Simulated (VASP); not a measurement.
Crystal: LaH.

```
La H
1.0
    -2.55053   -0.00002   -2.49757
    -2.75617   -5.36185    2.70316
    -2.65781    5.26354    2.60490
La H
4 4
Direct
  0.49102 0.50307 0.01232
  0.00898 0.00820 0.99155
  0.02089 0.50092 0.50446
  0.50685 0.99044 0.49704
  0.98254 0.74101 0.24518
  0.51283 0.26369 0.25509
  0.49311 0.74108 0.73388
  0.98380 0.25159 0.76047
```

```yaml
Program: VASP 6.6.1
Task: relaxation of cell and atoms
Functional: PBE
Potentials_or_basis: VASP PAW PBE potentials, release 64 (La, H)
Cutoff: 600 eV
k_mesh: 6 × 4 × 4
Occupations: gaussian, width 0.2 eV
Spin: no spin polarisation
```

At the start: pressure 1.3 GPa; volume 17.97 Å³/atom.

Task: Where does the relaxation end?

Result: Over 11 steps the energy falls by 25.1 meV/atom and the volume is 18.23 Å³/atom (+1.5 %); space group P1 (No. 1, to 0.1 Å) before, Fm-3m (No. 225, to 0.1 Å).

The path:
```csv
step,energy change (eV),largest force (eV/Å),pressure (GPa),volume (Å³)
1,0.0000,0.4599,1.30,143.74
2,-0.1124,0.2985,0.02,146.76
3,-0.1516,0.1758,-1.25,150.26
4,-0.1518,0.1765,-1.15,149.95
5,-0.1764,0.1522,-0.30,147.18
6,-0.1802,0.1518,0.20,145.63
7,-0.1877,0.1062,0.17,145.68
8,-0.1975,0.0675,0.10,145.84
9,-0.1997,0.0497,-0.09,146.39
10,-0.2001,0.0388,-0.22,146.75
11,-0.2011,0.0182,0.08,145.88
```

Final structure:
```cif
data_structure
_symmetry_space_group_name_H-M 'P 1'
_symmetry_Int_Tables_number 1
_cell_length_a 3.7304
_cell_length_b 6.4430
_cell_length_c 6.4481
_cell_angle_alpha 109.738
_cell_angle_beta 89.995
_cell_angle_gamma 89.928
_cell_volume 145.88
loop_
_atom_site_label
_atom_site_type_symbol
_atom_site_fract_x
_atom_site_fract_y
_atom_site_fract_z
_atom_site_occupancy
La1 La 0.49935 0.49962 0.99946 1
La2 La 0.99991 0.99962 0.00037 1
La3 La 0.99946 0.50014 0.49942 1
La4 La 0.49942 0.00039 0.50031 1
H1 H 0.99940 0.74918 0.25025 1
H2 H 0.50211 0.25082 0.25016 1
H3 H 0.50132 0.74984 0.74927 1
H4 H 0.99903 0.25038 0.75076 1
```

The PBE cell relaxation behind this (8 atoms in its input) took 64 min (wall time) on one MPI rank of Intel Xeon 8259CL. Command: `mpirun -np 1 vasp_std > vasp.out`. The host was shared with other jobs.
